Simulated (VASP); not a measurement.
# HfB5C2 (F-43m) in VASP: further runs

The runs below take HfB5C2 through single point, relaxation of cell and atoms, with PBE.

Program: VASP 6.6.1. These are calculated values, not measurements. Logs are shortened: lines on timing, memory, paths and dates and some standing lists are left out, and cuts for length are marked.

## (1) The cell of the first run

The structure is cubic, space group F-43m (No. 216). The conventional cell has a = 6.930 Å, b = 6.930 Å, c = 6.930 Å, α = 90.00°, β = 90.00°, γ = 90.00°. Hf (site symmetry -43m) has 16 B at 2.88 to 3.00 Å and 10 C at 3.00 to 3.46 Å within 3.8 Å. Within 3.8 Å of B (site symmetry -43m) lie 12 B at 2.87 Å and 10 C at 3.00 to 3.46 Å and 4 Hf at 3.00 Å. B (site symmetry 3m) has 2 C at 1.48 to 1.52 Å within 2.0 Å. C (site symmetry -43m) has 4 B at 1.52 Å within 2.0 Å. Within 2.0 Å of C (site symmetry -43m) lie 4 B at 1.48 Å.

The cell was generated, and may not be a known phase.

## (2) Single point, PBE

Input file INCAR:

```
SYSTEM = HfB5C2
ALGO = Normal
EDIFF = 1E-6
ENCUT = 600
GGA = PE
GGA_COMPAT = .False.
ISIF = 2
ISMEAR = 0
LASPH = .True.
LCHARG = .True.
LELF = .True.
LREAL = .False.
LVHAR = .True.
LWAVE = .False.
NBANDS = 26
NELM = 120
PREC = Accurate
SIGMA = 0.2
```

Input file KPOINTS:

```
k-points
0
Gamma
  4 4 4
  0 0 0
```

Input file POSCAR:

```
HfB5C2
1.0
    0.0000000000      3.4649519007      3.4649519007
    3.4649519007      0.0000000000      3.4649519007
    3.4649519007      3.4649519007      0.0000000000
Hf B C
1 5 2
Direct
    0.2500000000      0.2500000000      0.2500000000
    0.5000000000      0.5000000000      0.5000000000
    0.8730838158      0.8730838158      0.8730838158
    0.8730838158      0.8730838158      0.3807485527
    0.8730838158      0.3807485527      0.8730838158
    0.3807485527      0.8730838158      0.8730838158
    0.0000000000      0.0000000000      0.0000000000
    0.7500000000      0.7500000000      0.7500000000
```

Potentials or basis: VASP PAW PBE potentials, release 64 (Hf_pv, B, C).

Run with:

```sh
> cat potpaw_PBE.64/Hf_pv/POTCAR potpaw_PBE.64/B/POTCAR potpaw_PBE.64/C/POTCAR > POTCAR
> mpirun -np 1 vasp_std > vasp.out
```

OUTCAR:

```text
SYSTEM = HfB5C2
   EDIFF = 1E-6
   ENCUT = 600
   GGA = PE
   ISIF = 2
   ISMEAR = 0
   LASPH = .True.
   LREAL = .False.
   NELM = 120
   PREC = Accurate

 ion  position               nearest neighbor table
   1  0.250  0.250  0.250-   4 2.88   5 2.88   6 2.88   3 2.88   3 2.88   3 2.88   5 2.88   5 2.88
                             6 2.88   4 2.88   4 2.88   6 2.88   2 3.00   2 3.00   2 3.00   2 3.00
   2  0.500  0.500  0.500-   1 3.00   1 3.00   1 3.00   1 3.00
   3  0.873  0.873  0.873-   8 1.48   7 1.52   1 2.88   1 2.88   1 2.88
   4  0.873  0.873  0.381-   8 1.48   7 1.52   1 2.88   1 2.88   1 2.88
   5  0.873  0.381  0.873-   8 1.48   7 1.52   1 2.88   1 2.88   1 2.88
   6  0.381  0.873  0.873-   8 1.48   7 1.52   1 2.88   1 2.88   1 2.88
   7  0.000  0.000  0.000-   3 1.52   4 1.52   5 1.52   6 1.52
   8  0.750  0.750  0.750-   4 1.48   5 1.48   6 1.48   3 1.48

  LATTYP: Found a face centered cubic cell.
 ALAT       =     6.9299038014

  Lattice vectors:

 A1 = (   0.0000000000,   3.4649519007,   3.4649519007)
 A2 = (   3.4649519007,   0.0000000000,   3.4649519007)
 A3 = (   3.4649519007,   3.4649519007,   0.0000000000)

Analysis of symmetry for initial positions (statically):
=====================================================================
 Subroutine PRICEL returns:
 Original cell was already a primitive cell.

 Routine SETGRP: Setting up the symmetry group for a
 face centered cubic supercell.

 Subroutine GETGRP returns: Found 24 space group operations
 (whereof 24 operations were pure point group operations)
 out of a pool of 48 trial point group operations.

The static configuration has the point symmetry T_d .

Analysis of symmetry for dynamics (positions and initial velocities):
=====================================================================
 Subroutine PRICEL returns:
 Original cell was already a primitive cell.

 Routine SETGRP: Setting up the symmetry group for a
 face centered cubic supercell.

 Subroutine GETGRP returns: Found 24 space group operations
 (whereof 24 operations were pure point group operations)
 out of a pool of 48 trial point group operations.

The dynamic configuration has the point symmetry T_d .

 Subroutine INISYM returns: Found 24 space group operations
 (whereof 24 operations are pure point group operations),
 and found     1 'primitive' translations

----------------------------------------------------------------------------------------

                                     Primitive cell

  volume of cell :      83.1997

  direct lattice vectors                    reciprocal lattice vectors
     0.000000000  3.464951901  3.464951901    -0.144302147  0.144302147  0.144302147
     3.464951901  0.000000000  3.464951901     0.144302147 -0.144302147  0.144302147
     3.464951901  3.464951901  0.000000000     0.144302147  0.144302147 -0.144302147

  length of vectors
     4.900181971  4.900181971  4.900181971     0.249938651  0.249938651  0.249938651

  position of ions in fractional coordinates (direct lattice)
     0.250000000  0.250000000  0.250000000
     0.500000000  0.500000000  0.500000000
     0.873083816  0.873083816  0.873083816
     0.873083816  0.873083816  0.380748553
     0.873083816  0.380748553  0.873083816
     0.380748553  0.873083816  0.873083816
     0.000000000  0.000000000  0.000000000
     0.750000000  0.750000000  0.750000000

  ion indices of the primitive-cell ions
   primitive index   ion index
                 1           1
                 2           2
                 3           3
                 4           4
                 5           5
                 6           6
                 7           7
                 8           8

----------------------------------------------------------------------------------------

 KPOINTS: k-points

Automatic generation of k-mesh.
 Grid dimensions read from file:
 generate k-points for:    4    4    4

 Generating k-lattice:

  Cartesian coordinates                     Fractional coordinates (reciprocal lattice)
    -0.036075537  0.036075537  0.036075537     0.250000000  0.000000000  0.000000000
     0.036075537 -0.036075537  0.036075537     0.000000000  0.250000000  0.000000000
     0.036075537  0.036075537 -0.036075537     0.000000000  0.000000000  0.250000000

  Length of vectors
     0.062484663  0.062484663  0.062484663

  Shift w.r.t. Gamma in fractional coordinates (k-lattice)
     0.000000000  0.000000000  0.000000000

 Subroutine IBZKPT returns following result:
 ===========================================

 Found      8 irreducible k-points:

 Following reciprocal coordinates:
            Coordinates               Weight
  0.000000  0.000000  0.000000      1.000000
  0.250000  0.000000  0.000000      8.000000
  0.500000  0.000000  0.000000      4.000000
  0.250000  0.250000  0.000000      6.000000
  0.500000  0.250000  0.000000     24.000000
 -0.250000  0.250000  0.000000     12.000000
  0.500000  0.500000  0.000000      3.000000
 -0.250000  0.500000  0.250000      6.000000
   k-points           NKPTS =      8   k-points in BZ     NKDIM =      8   number of bands    NBANDS=     26
   number of dos      NEDOS =    301   number of ions     NIONS =      8
   total plane-waves  NPLWV =  64000
   dimension x,y,z NGX =    40 NGY =   40 NGZ =   40
   dimension x,y,z NGXF=    80 NGYF=   80 NGZF=   80
   ions per type =               1   5   2
   NGX,Y,Z   is equivalent  to a cutoff of  13.57, 13.57, 13.57 a.u.
   NGXF,Y,Z  is equivalent  to a cutoff of  27.14, 27.14, 27.14 a.u.
 SYSTEM =  HfB5C2
   PREC   = accura    normal or accurate (medium, high low for compatibility)
   ISTART =      0    job   : 0-new  1-cont  2-samecut
   ICHARG =      2    charge: 1-file 2-atom 10-const
   ISPIN  =      1    spin polarized calculation?
   LNONCOLLINEAR =      F non collinear calculations
   LSORBIT =      F    spin-orbit coupling
   LASPH  =      T    aspherical Exc in radial PAW
   ENCUT  =  600.0 eV  44.10 Ry    6.64 a.u.   9.79  9.79  9.79*2*pi/ulx,y,z
   NELM   =    120;   NELMIN=  2; NELMDL= -5     # of ELM steps
   EDIFF  = 0.1E-05   stopping-criterion for ELM
   LREAL  =      F    real-space projection
   EDIFFG = 0.1E-04   stopping-criterion for IOM
   NSW    =      0    number of steps for IOM
   IBRION =     -1    ionic relax: 0-MD 1-quasi-New 2-CG
   NFREE  =      0    steps in history (QN), initial steepest desc. (CG)
   ISIF   =      2    stress and relaxation
   ISYM   =      2    0-nonsym 1-usesym 2-fastsym
   POTIM  = 0.5000    time-step for ionic-motion
   TEBEG  =    0.0;   TEEND  =   0.0 temperature during run
   PSTRESS=    0.0 pullay stress
   NELECT =      33.0000    total number of electrons
   NUPDOWN=      -1.0000    fix difference up-down
   EMIN   =  10.00;   EMAX   =-10.00  energy-range for DOS
   EFERMI =   0.00;   METHOD = LEGACY
   ISMEAR =     0;   SIGMA  =   0.20  broadening in eV -4-tet -1-fermi 0-gaus
   EFERMI_NEDOS =   21; number of points for ismear=-14 and -15
   IALGO  =     38    algorithm
   IMIX   =      4    mixing-type and parameters
     AMIX     =   0.40;   BMIX     =  1.00
     AMIX_MAG =   1.60;   BMIX_MAG =  1.00
  volume/ion in A,a.u.               =      10.40        70.18
  Fermi-wavevector in a.u.,A,eV,Ry     =   1.202834  2.273026 19.685032  1.446809
  Thomas-Fermi vector in A             =   2.338604
   LORBIT       =      0    0 simple, 1 ext, 2 COOP (PROOUT), +10 PAW based schemes
   GGA     = PE    functional components
   LHFCALC =     F    Hartree Fock is set to
   AEXX    =    0.0000 exact exchange contribution
   IVDW    =     0    specifies the selected vdW correction
   LEPSILON=     F    determine dielectric tensor
   LRPA    =     F    only Hartree local field effects (RPA)
 non-spin polarized calculation
 Gauss-broadening in eV      SIGMA  =   0.20
  energy-cutoff  :      600.00
  volume of cell :       83.20
 maximum number of plane-waves:      2788
   NGX = 19   NGY = 19   NGZ = 19

 number of electron      33.0000000 magnetization

 Free energy of the ion-electron system (eV)
  ---------------------------------------------------
  ext. energy  EPLUGINS =         0.00000000
  ---------------------------------------------------
  free energy    TOTEN  =       -51.85086371 eV

  energy without entropy =      -51.75156725  energy(sigma->0) =      -51.80121548

 E-fermi :   5.5138     XC(G=0): -11.1103

 val. band max:        5.5001860671   @ k =   0.5000   0.0000   0.0000
 cond. band min:       5.5652891532   @ k =   0.5000   0.2500   0.0000
 fundamental gap:      0.0651030861
 Fermi energy:         5.5138246406

 k-point     1 :       0.0000    0.0000    0.0000
  band No.  band energies     occupation
      1     -25.9741      2.00000
      2     -25.9741      2.00000
      3     -25.9741      2.00000
      4     -11.1814      2.00000
      5      -9.2084      2.00000
      6      -3.0318      2.00000
[... 18 lines left out ...]
     25      10.3352      0.00000
     26      10.7949      0.00000

 k-point     2 :       0.2500    0.0000    0.0000
  band No.  band energies     occupation
      1     -25.9787      2.00000
      2     -25.9747      2.00000
      3     -25.9747      2.00000
      4     -10.9431      2.00000
      5      -9.4270      2.00000
      6      -3.9890      2.00000
[... 18 lines left out ...]
     25       9.9415      0.00000
     26      10.8729      0.00000

 k-point     3 :       0.5000    0.0000    0.0000
  band No.  band energies     occupation
      1     -25.9833      2.00000
      2     -25.9754      2.00000
      3     -25.9754      2.00000
      4     -10.5979      2.00000
      5      -9.7452      2.00000
      6      -4.5558      2.00000
[... 18 lines left out ...]
     25       9.2886      0.00000
     26       9.6735      0.00000

 k-point     4 :       0.2500    0.2500    0.0000
  band No.  band energies     occupation
      1     -25.9786      2.00000
      2     -25.9758      2.00000
      3     -25.9758      2.00000
      4     -10.8631      2.00000
      5      -9.5054      2.00000
      6      -3.7464      2.00000
[... 18 lines left out ...]
     25       9.8297      0.00000
     26      10.7300      0.00000

 k-point     5 :       0.5000    0.2500    0.0000
  band No.  band energies     occupation
      1     -25.9819      2.00000
      2     -25.9777      2.00000
      3     -25.9765      2.00000
      4     -10.4883      2.00000
      5      -9.8490      2.00000
      6      -4.5324      2.00000
[... 18 lines left out ...]
     25       9.8412      0.00000
     26      10.1348      0.00000

 k-point     6 :      -0.2500    0.2500    0.0000
  band No.  band energies     occupation
      1     -25.9808      2.00000
      2     -25.9779      2.00000
      3     -25.9754      2.00000
      4     -10.6318      2.00000
      5      -9.7099      2.00000
      6      -4.5620      2.00000
[... 18 lines left out ...]
     25      10.2744      0.00000
     26      10.3066      0.00000

 k-point     7 :       0.5000    0.5000    0.0000
  band No.  band energies     occupation
      1     -25.9830      2.00000
      2     -25.9775      2.00000
      3     -25.9775      2.00000
      4     -10.2272      2.00000
      5     -10.1177      2.00000
      6      -4.0666      2.00000
[... 18 lines left out ...]
     25       9.7176      0.00000
     26      10.8934      0.00000

 k-point     8 :      -0.2500    0.5000    0.2500
  band No.  band energies     occupation
      1     -25.9810      2.00000
      2     -25.9795      2.00000
      3     -25.9776      2.00000
      4     -10.2261      2.00000
      5     -10.0988      2.00000
      6      -4.4449      2.00000
[... 18 lines left out ...]
     25       9.2156      0.00000
     26       9.3733      0.00000

------------------------ aborting loop because EDIFF is reached ----------------------------------------

  FORCE on cell =-STRESS in cart. coord.  units (eV):
  Direction    XX          YY          ZZ          XY          YZ          ZX
  --------------------------------------------------------------------------------------
  -------------------------------------------------------------------------------------
  Total       -0.5756080     -0.5756080     -0.5756080      0.0000000     -0.0000000      0.0000000
  in kB      -11.0844920    -11.0844920    -11.0844920      0.0000000     -0.0000000      0.0000000
  external PRESSURE =     -11.0844920 kB  Pullay stress =       0.0000000 kB

 VOLUME and BASIS-vectors are now :
 -----------------------------------------------------------------------------
  energy-cutoff  :      600.00
  volume of cell :       83.20
      direct lattice vectors                 reciprocal lattice vectors
     0.000000000  3.464951901  3.464951901    -0.144302147  0.144302147  0.144302147
     3.464951901  0.000000000  3.464951901     0.144302147 -0.144302147  0.144302147
     3.464951901  3.464951901  0.000000000     0.144302147  0.144302147 -0.144302147

 POSITION                                       TOTAL-FORCE (eV/Angst)
 -----------------------------------------------------------------------------------
      1.73248      1.73248      1.73248        -0.000000     -0.000000      0.000000
      3.46495      3.46495      3.46495        -0.000000      0.000000      0.000000
      6.05039      6.05039      6.05039        -0.026037     -0.026037     -0.026037
      4.34447      4.34447      6.05039         0.026037      0.026037     -0.026037
      4.34447      6.05039      4.34447         0.026037     -0.026037      0.026037
      6.05039      4.34447      4.34447        -0.026037      0.026037      0.026037
      0.00000      0.00000      0.00000        -0.000000     -0.000000      0.000000
      5.19743      5.19743      5.19743         0.000000      0.000000      0.000000
 -----------------------------------------------------------------------------------
    total drift:                               -0.000000     -0.000000     -0.000000

  FREE ENERGIE OF THE ION-ELECTRON SYSTEM (eV)
  ---------------------------------------------------
  free  energy   TOTEN  =       -51.8508637135 eV

  energy  without entropy=      -51.7515672527  energy(sigma->0) =      -51.80121548
```

Run time: 20 s. Hardware: 1 thread of Intel Xeon 8481C, shared host; peak memory 0.24 GiB.

Results:

```yaml
Free_energy: -51.8509 eV
Pressure: -1.1 GPa
Largest_force: 0.045 eV/Å
Band_gap_on_the_k_mesh: zero (an odd number of electrons rules out a gap without spin polarisation)
```

Forces on the atoms (eV/Å):
```
Hf   0.000  0.000  0.000
B    0.000  0.000  0.000
B   -0.026 -0.026 -0.026
B    0.026  0.026 -0.026
B    0.026 -0.026  0.026
B   -0.026  0.026  0.026
C    0.000  0.000  0.000
C    0.000  0.000  0.000
```

Caveat: the k points lie up to 0.39 Å⁻¹ apart, too coarse for converged energies and pressures of a metal; spin-orbit coupling is left out, which moves the levels of the heavy elements; an odd number of electrons without spin polarisation forces a metal; a magnetic or distorted state may lie lower.

(Part 1 of 2 ends here.)

The gap in the log of VASP goes by the Fermi energy; the results here count the filled bands.